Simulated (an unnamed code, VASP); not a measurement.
**One calculation of Sc3Al5N8, two programs**

```xyz
16
Lattice="6.6442 -0.0494 0.0119 -3.3649 5.7293 -0.0119 0.0091 -0.0053 5.0648" Properties=species:S:1:pos:R:3 pbc="T T T"
Al    1.6792    0.9238    2.5191
Al   -1.7109    4.7804   -0.0227
Al    3.2884    1.8820   -0.0108
Al    1.6534    4.7253   -0.0007
Al    3.2814    3.7854    2.5032
Sc    0.0529    1.8628   -0.0525
Sc   -0.0438    3.8477    2.4698
Sc    4.9297    0.9045    2.4817
N     0.0848    1.8443    2.0762
N     1.8003    0.8539    4.4213
N    -1.8184    4.8300    1.8863
N    -0.0273    3.8979    4.6081
N     3.1917    1.9503    1.8982
N     4.8945    0.8652    4.6200
N     1.7386    4.6761    1.8947
N     3.3041    3.7723    4.4452
```

Alike in both runs: functional PBE; k mesh 4 × 4 × 5; no spin polarisation.

The unnamed code relaxed the structure, and its values are those at the end. VASP's run is a single point on that final structure, the one shown.

```csv
,VASP,unnamed code
version,VASP 6.6.1,unnamed code
potentials or method,"VASP PAW PBE potentials, release 64 (Al, Sc_sv, N)","scalar-relativistic, plane waves, PAW"
plane-wave cutoff (eV),520,420
occupations,"gaussian, width 0.01 eV",fixed
valence electrons in the cell,88,88
```

The unnamed code gave:

| Quantity | Value |
| --- | --- |
| gap on the k mesh at the Fermi level (eV) | 3.30 |
| least direct gap on the mesh (eV) | 3.41 |
| pressure (GPa) | -0.7 |
| rms of the force components (eV/Å) | 0.000 |

Q: What did VASP give for the same quantities?

A: gap on the k mesh at the Fermi level (eV): 3.29; least direct gap on the mesh (eV): 3.40; pressure (GPa): -0.5; rms of the force components (eV/Å): 0.027.

The unnamed code's warnings: stress scf threshold loose.

Run times:

|  | unnamed code | VASP |
| --- | --- | --- |
| wall time | 68 s | not given |
| run on | 4 threads | 1 core |
| processor | Intel Xeon Platinum 8259CL (Skylake/Cascade Lake) | Intel Xeon Platinum 8259CL (Skylake/Cascade Lake) |
| launch command | `dft run input.yaml --threads 4 --pin off --max-ram 12288MiB --backend cpu --events-out ev --progress --plain --runs-dir out` | `mpirun -np 1 vasp_std > vasp.out` |

Each time is that of a single run on a host shared with other jobs, which can slow it. The unnamed code's time covers its whole relaxation, of 5 steps. The unnamed code was a development build.
